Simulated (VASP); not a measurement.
# BiTe3O2 (P4/mmm) in VASP: single point with PBE

Aim: the single point of BiTe3O2 with PBE.

Program: VASP 6.6.1. These are calculated values, not measurements. Logs are shortened: lines on timing, memory, paths and dates and some standing lists are left out, and cuts for length are marked.

## 1. The cell of the first run

Symmetry: P4/mmm, No. 123, tetragonal system. The conventional cell has a = 4.291 Å, b = 4.291 Å, c = 9.241 Å, α = 90.00°, β = 90.00°, γ = 90.00°. Bi (site symmetry 4/mmm) has 2 Te at 2.51 Å within 3.3 Å. Within 3.3 Å of Te (site symmetry 4mm) lie 1 Bi at 2.51 Å and 4 O at 3.01 Å. Te (site symmetry 4/mmm) has 4 O at 2.15 Å within 2.8 Å. O (site symmetry mmm) has 2 Te at 2.15 Å within 2.8 Å.

The cell was generated, and may not be a known phase.

## 2. Single point, PBE

File INCAR:

```
ALGO = Normal
EDIFF = 1E-6
ENCUT = 520
GGA = PE
ISIF = 2
ISMEAR = 0
LASPH = True
LCHARG = False
LREAL = False
LWAVE = False
NBANDS = 32
NELM = 60
PREC = Accurate
SIGMA = 0.1
```

File KPOINTS:

```
k-points
0
Gamma
  4 4 2
```

File POSCAR:

```
BiTe3O2
1.0
    4.2912521400      0.0000000000      0.0000000000
    0.0000000000      4.2912521400      0.0000000000
    0.0000000000      0.0000000000      9.2408372000
Bi Te O
1 3 2
Direct
    0.5000000000      0.5000000000      0.5000000000
    0.5000000000      0.5000000000      0.7713894800
    0.5000000000      0.5000000000      0.2286105200
    0.0000000000      0.0000000000      0.0000000000
    0.0000000000      0.5000000000      0.0000000000
    0.5000000000      0.0000000000      0.0000000000
```

Potentials or basis: VASP PAW PBE potentials, release 64 (Bi_d, Te, O).

On the command line:

```sh
$ cat potpaw_PBE.64/Bi_d/POTCAR potpaw_PBE.64/Te/POTCAR potpaw_PBE.64/O/POTCAR > POTCAR
$ mpirun -np 1 vasp_std > vasp.out
```

OUTCAR:

```text
EDIFF = 1E-6
   ENCUT = 520
   GGA = PE
   ISIF = 2
   ISMEAR = 0
   LASPH = True
   LREAL = False
   NELM = 60
   PREC = Accurate

 ion  position               nearest neighbor table
   1  0.500  0.500  0.500-   2 2.51   3 2.51
   2  0.500  0.500  0.771-   1 2.51
   3  0.500  0.500  0.229-   1 2.51
   4  0.000  0.000  0.000-   5 2.15   6 2.15   5 2.15   6 2.15
   5  0.000  0.500  0.000-   4 2.15   4 2.15
   6  0.500  0.000  0.000-   4 2.15   4 2.15

  LATTYP: Found a simple tetragonal cell.
 ALAT       =     4.2912521400
 C/A-ratio  =     2.1534127799

  Lattice vectors:

 A1 = (   4.2912521400,   0.0000000000,   0.0000000000)
 A2 = (   0.0000000000,   4.2912521400,   0.0000000000)
 A3 = (   0.0000000000,   0.0000000000,   9.2408372000)

Analysis of symmetry for initial positions (statically):
=====================================================================
 Subroutine PRICEL returns:
 Original cell was already a primitive cell.

 Routine SETGRP: Setting up the symmetry group for a
 simple tetragonal supercell.

 Subroutine GETGRP returns: Found 16 space group operations
 (whereof 16 operations were pure point group operations)
 out of a pool of 16 trial point group operations.

The static configuration has the point symmetry D_4h.

Analysis of symmetry for dynamics (positions and initial velocities):
=====================================================================
 Subroutine PRICEL returns:
 Original cell was already a primitive cell.

 Routine SETGRP: Setting up the symmetry group for a
 simple tetragonal supercell.

 Subroutine GETGRP returns: Found 16 space group operations
 (whereof 16 operations were pure point group operations)
 out of a pool of 16 trial point group operations.

The dynamic configuration has the point symmetry D_4h.

 Subroutine INISYM returns: Found 16 space group operations
 (whereof 16 operations are pure point group operations),
 and found     1 'primitive' translations

----------------------------------------------------------------------------------------

                                     Primitive cell

  volume of cell :     170.1686

  direct lattice vectors                    reciprocal lattice vectors
     4.291252140  0.000000000  0.000000000     0.233032217  0.000000000  0.000000000
     0.000000000  4.291252140  0.000000000     0.000000000  0.233032217  0.000000000
     0.000000000  0.000000000  9.240837200     0.000000000  0.000000000  0.108215303

  length of vectors
     4.291252140  4.291252140  9.240837200     0.233032217  0.233032217  0.108215303

  position of ions in fractional coordinates (direct lattice)
     0.500000000  0.500000000  0.500000000
     0.500000000  0.500000000  0.771389480
     0.500000000  0.500000000  0.228610520
     0.000000000  0.000000000  0.000000000
     0.000000000  0.500000000  0.000000000
     0.500000000  0.000000000  0.000000000

  ion indices of the primitive-cell ions
   primitive index   ion index
                 1           1
                 2           2
                 3           3
                 4           4
                 5           5
                 6           6

----------------------------------------------------------------------------------------

 KPOINTS: k-points

Automatic generation of k-mesh.
 Grid dimensions read from file:
 generate k-points for:    4    4    2

 Generating k-lattice:

  Cartesian coordinates                     Fractional coordinates (reciprocal lattice)
     0.058258054  0.000000000  0.000000000     0.250000000  0.000000000  0.000000000
     0.000000000  0.058258054  0.000000000     0.000000000  0.250000000  0.000000000
     0.000000000  0.000000000  0.054107652     0.000000000  0.000000000  0.500000000

  Length of vectors
     0.058258054  0.058258054  0.054107652

  Shift w.r.t. Gamma in fractional coordinates (k-lattice)
     0.000000000  0.000000000  0.000000000

 Subroutine IBZKPT returns following result:
 ===========================================

 Found     12 irreducible k-points:

 Following reciprocal coordinates:
            Coordinates               Weight
  0.000000  0.000000  0.000000      1.000000
  0.250000  0.000000  0.000000      4.000000
  0.500000  0.000000  0.000000      2.000000
  0.250000  0.250000  0.000000      4.000000
  0.500000  0.250000  0.000000      4.000000
  0.500000  0.500000  0.000000      1.000000
  0.000000  0.000000  0.500000      1.000000
  0.250000  0.000000  0.500000      4.000000
  0.500000  0.000000  0.500000      2.000000
  0.250000  0.250000  0.500000      4.000000
  0.500000  0.250000  0.500000      4.000000
  0.500000  0.500000  0.500000      1.000000
   k-points           NKPTS =     12   k-points in BZ     NKDIM =     12   number of bands    NBANDS=     32
   number of dos      NEDOS =    301   number of ions     NIONS =      6
   total plane-waves  NPLWV =  71680
   dimension x,y,z NGX =    32 NGY =   32 NGZ =   70
   dimension x,y,z NGXF=    64 NGYF=   64 NGZF=  140
   ions per type =               1   3   2
   NGX,Y,Z   is equivalent  to a cutoff of  12.40, 12.40, 12.59 a.u.
   NGXF,Y,Z  is equivalent  to a cutoff of  24.79, 24.79, 25.19 a.u.
 SYSTEM =  unknown system
   PREC   = accura    normal or accurate (medium, high low for compatibility)
   ISTART =      0    job   : 0-new  1-cont  2-samecut
   ICHARG =      2    charge: 1-file 2-atom 10-const
   ISPIN  =      1    spin polarized calculation?
   LNONCOLLINEAR =      F non collinear calculations
   LSORBIT =      F    spin-orbit coupling
   LASPH  =      T    aspherical Exc in radial PAW
   ENCUT  =  520.0 eV  38.22 Ry    6.18 a.u.   7.98  7.98 17.18*2*pi/ulx,y,z
   NELM   =     60;   NELMIN=  2; NELMDL= -5     # of ELM steps
   EDIFF  = 0.1E-05   stopping-criterion for ELM
   LREAL  =      F    real-space projection
[... 7 lines left out ...]
   TEBEG  =    0.0;   TEEND  =   0.0 temperature during run
   PSTRESS=    0.0 pullay stress
   NELECT =      45.0000    total number of electrons
   NUPDOWN=      -1.0000    fix difference up-down
   EMIN   =  10.00;   EMAX   =-10.00  energy-range for DOS
   EFERMI =   0.00;   METHOD = LEGACY
   ISMEAR =     0;   SIGMA  =   0.10  broadening in eV -4-tet -1-fermi 0-gaus
   EFERMI_NEDOS =   21; number of points for ismear=-14 and -15
   IALGO  =     38    algorithm
   IMIX   =      4    mixing-type and parameters
     AMIX     =   0.40;   BMIX     =  1.00
     AMIX_MAG =   1.60;   BMIX_MAG =  1.00
  volume/ion in A,a.u.               =      28.36       191.39
  Fermi-wavevector in a.u.,A,eV,Ry     =   1.050798  1.985720 15.023230  1.104176
  Thomas-Fermi vector in A             =   2.185815
   LORBIT       =      0    0 simple, 1 ext, 2 COOP (PROOUT), +10 PAW based schemes
   GGA     = PE    functional components
   LHFCALC =     F    Hartree Fock is set to
   AEXX    =    0.0000 exact exchange contribution
   IVDW    =     0    specifies the selected vdW correction
   LEPSILON=     F    determine dielectric tensor
   LRPA    =     F    only Hartree local field effects (RPA)
 non-spin polarized calculation
 Gauss-broadening in eV      SIGMA  =   0.10
  energy-cutoff  :      520.00
  volume of cell :      170.17
 maximum number of plane-waves:      4624
 NGX is ok and might be reduce to    32

 number of electron      45.0000003 magnetization

 Free energy of the ion-electron system (eV)
  ---------------------------------------------------
  ext. energy  EPLUGINS =         0.00000000
  ---------------------------------------------------
  free energy    TOTEN  =       -21.36059001 eV

  energy without entropy =      -21.33639961  energy(sigma->0) =      -21.34849481

 E-fermi :   4.4597     XC(G=0):  -8.7091

 val. band max:        4.4340926661   @ k =   0.2500   0.0000   0.5000
 cond. band min:       4.4934471489   @ k =   0.2500   0.2500   0.0000
 fundamental gap:      0.0593544828
 Fermi energy:         4.4597209727

 k-point     1 :       0.0000    0.0000    0.0000
  band No.  band energies     occupation
      1     -19.1305      2.00000
      2     -18.8266      2.00000
      3     -18.8266      2.00000
      4     -18.8117      2.00000
      5     -18.7973      2.00000
      6     -14.4909      2.00000
[... 24 lines left out ...]
     31      11.3153      0.00000
     32      11.3648      0.00000

 k-point     2 :       0.2500    0.0000    0.0000
  band No.  band energies     occupation
      1     -19.1291      2.00000
      2     -18.8286      2.00000
      3     -18.8264      2.00000
      4     -18.8063      2.00000
      5     -18.7990      2.00000
      6     -14.2581      2.00000
[... 24 lines left out ...]
     31      11.0234      0.00000
     32      11.1634      0.00000

 k-point     3 :       0.5000    0.0000    0.0000
  band No.  band energies     occupation
      1     -19.1276      2.00000
      2     -18.8306      2.00000
      3     -18.8263      2.00000
      4     -18.8008      2.00000
      5     -18.8007      2.00000
      6     -13.7757      2.00000
[... 24 lines left out ...]
     31      11.2097      0.00000
     32      11.3737      0.00000

 k-point     4 :       0.2500    0.2500    0.0000
  band No.  band energies     occupation
      1     -19.1276      2.00000
      2     -18.8284      2.00000
      3     -18.8284      2.00000
      4     -18.8008      2.00000
      5     -18.8007      2.00000
      6     -14.0544      2.00000
[... 234 lines left out ...]
     31      10.7364      0.00000
     32      11.2272      0.00000

 k-point    11 :       0.5000    0.2500    0.5000
  band No.  band energies     occupation
      1     -19.1261      2.00000
      2     -18.8304      2.00000
      3     -18.8283      2.00000
      4     -18.8025      2.00000
      5     -18.7953      2.00000
      6     -13.6403      2.00000
[... 24 lines left out ...]
     31      10.7559      0.00000
     32      11.2713      0.00000

 k-point    12 :       0.5000    0.5000    0.5000
  band No.  band energies     occupation
      1     -19.1246      2.00000
      2     -18.8302      2.00000
      3     -18.8302      2.00000
      4     -18.8043      2.00000
      5     -18.7899      2.00000
      6     -13.4863      2.00000
[... 24 lines left out ...]
     31      11.1959      0.00000
     32      11.7096      0.00000

------------------------ aborting loop because EDIFF is reached ----------------------------------------

  FORCE on cell =-STRESS in cart. coord.  units (eV):
  Direction    XX          YY          ZZ          XY          YZ          ZX
  --------------------------------------------------------------------------------------
  -------------------------------------------------------------------------------------
  Total       -0.8352925     -0.8352925     14.9200293      0.0000000      0.0000000      0.0000000
  in kB       -7.8644759     -7.8644759    140.4755925      0.0000000      0.0000000      0.0000000
  external PRESSURE =      41.5822136 kB  Pullay stress =       0.0000000 kB

 VOLUME and BASIS-vectors are now :
 -----------------------------------------------------------------------------
  energy-cutoff  :      520.00
  volume of cell :      170.17
      direct lattice vectors                 reciprocal lattice vectors
     4.291252140  0.000000000  0.000000000     0.233032217  0.000000000  0.000000000
     0.000000000  4.291252140  0.000000000     0.000000000  0.233032217  0.000000000
     0.000000000  0.000000000  9.240837200     0.000000000  0.000000000  0.108215303

 POSITION                                       TOTAL-FORCE (eV/Angst)
 -----------------------------------------------------------------------------------
      2.14563      2.14563      4.62042         0.000000     -0.000000      0.000000
      2.14563      2.14563      7.12828        -0.000000      0.000000      1.906250
      2.14563      2.14563      2.11255         0.000000      0.000000     -1.906250
      0.00000      0.00000      0.00000         0.000000     -0.000000      0.000000
      0.00000      2.14563      0.00000         0.000000     -0.000000      0.000000
      2.14563      0.00000      0.00000         0.000000     -0.000000      0.000000
 -----------------------------------------------------------------------------------
    total drift:                                0.000000     -0.000000     -0.000000

  FREE ENERGIE OF THE ION-ELECTRON SYSTEM (eV)
  ---------------------------------------------------
  free  energy   TOTEN  =       -21.3605900127 eV

  energy  without entropy=      -21.3363996115  energy(sigma->0) =      -21.34849481
```

It took 47 s on 1 thread of Intel Xeon 8481C, shared host; peak memory 0.28 GiB.

What came out:

* Free energy: -21.3606 eV
* Pressure: 4.2 GPa
* Largest force: 1.906 eV/Å
* Band gap on the k mesh: zero (an odd number of electrons rules out a gap without spin polarisation)

Forces in eV/Å, atoms in the order of the input:
```
Bi   0.000  0.000  0.000
Te   0.000  0.000  1.906
Te   0.000  0.000 -1.906
Te   0.000  0.000  0.000
O    0.000  0.000  0.000
O    0.000  0.000  0.000
```

Caveat: the k points lie up to 0.37 Å⁻¹ apart, too coarse for converged energies and pressures of a metal; spin-orbit coupling is left out, which moves the levels of the heavy elements; an odd number of electrons without spin polarisation forces a metal; a magnetic or distorted state may lie lower.

The gap in the log of VASP goes by the Fermi energy; the results here count the filled bands.